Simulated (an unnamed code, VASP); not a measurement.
## Two plane-wave programs on Mg2Be

Contents of INCAR:

```
PREC = Accurate ; ENCUT = 600
EDIFF = 1E-6 ; ISMEAR = 0
SIGMA = 0.1 ; LREAL = False
LASPH = True ; NELM = 100
ALGO = Fast ; ISIF = 3
LWAVE = False ; LCHARG = False
GGA = PE ; IBRION = 2
NSW = 100 ; EDIFFG = -0.01
```

KPOINTS

```
regular mesh
0
Gamma
  6 6 14
```

Contents of POSCAR:

```
Mg2Be
1.0
    6.5763999834      0.0000000000      0.0000000000
    0.0000000000      6.5763999834      0.0000000000
    0.0000000000      0.0000000000      2.8623465183
Mg Be
4 2
Direct
    0.2709381689      0.2709381689      0.0000000000
    0.2290618311      0.7709381689      0.5000000000
    0.7290618311      0.7290618311      0.0000000000
    0.7709381689      0.2290618311      0.5000000000
    0.0000000000      0.0000000000      0.0000000000
    0.5000000000      0.5000000000      0.5000000000
```

Input for the unnamed code:

```yaml
crystal:
  lattice:
    - [6.5763999834, 0.0, 0.0]
    - [0.0, 6.5763999834, 0.0]
    - [0.0, 0.0, 2.8623465183]
  atoms:
    - { symbol: Mg, position: [0.2709381689, 0.2709381689, 0.0] }
    - { symbol: Mg, position: [0.2290618311, 0.7709381689, 0.5] }
    - { symbol: Mg, position: [0.7290618311, 0.7290618311, 0.0] }
    - { symbol: Mg, position: [0.7709381689, 0.2290618311, 0.5] }
    - { symbol: Be, position: [0.0, 0.0, 0.0] }
    - { symbol: Be, position: [0.5, 0.5, 0.5] }
basis:
  ecutwfc: 420
kpoints:
  mp_grid: { grid: [6, 6, 14] }
hamiltonian:
  xc: pbe
scf:
  occupations: { method: gaussian, width: 0.1 }
output:
  forces: true
  stress: true
  eigenvalues: true
  write_density: true
  write_potential: true
  elf: true
  volumetric_format: npy
relax:
  adjacent_minimum: "off"
  f_tol: 0.01
  max_steps: 80
  cell: { stress_tol: 0.05 }
```

Alike in both runs: task relaxation of cell and atoms; functional PBE; k mesh 6 × 6 × 14; occupations gaussian, width 0.1 eV; no spin polarisation.

|  | VASP | unnamed code |
| --- | --- | --- |
| version | VASP 6.6.1 | unnamed code |
| potentials or method | VASP PAW PBE potentials, release 64 (Mg, Be) | scalar-relativistic, plane waves, PAW |
| plane-wave cutoff (eV) | 600 | 420 |
| valence electrons in the cell | 12 | 44 |

|  | VASP | unnamed code | unnamed code less VASP |
| --- | --- | --- | --- |
| gap on the k mesh at the Fermi level, each at its own relaxed structure (eV) | none | none | - |
| relaxed volume (Å³/atom) | 20.72 | 20.76 | +0.046 |
| relaxed length of the cell vector where the two differ most in proportion (Å) | 2.954 | 2.959 | +0.0049 |

A gap of «none» marks a metal or a gap that the smearing closes. VASP's potentials hold 12 valence electrons a cell and the unnamed code's 44, so a difference there can come from the potentials and not from the codes.

Run times:

- unnamed code: 55 s of wall time on 1 thread of an Arm Neoverse V2, started by `dft run input.yaml --threads 1 --pin off --max-ram 2560MiB --backend cpu --events-out ev --progress --plain --runs-dir out`.

Each run was timed once on a host shared with other jobs, which can slow it. The unnamed code's time covers its whole relaxation, of 4 steps. The unnamed code was a development build. These times show the scale of the cost.
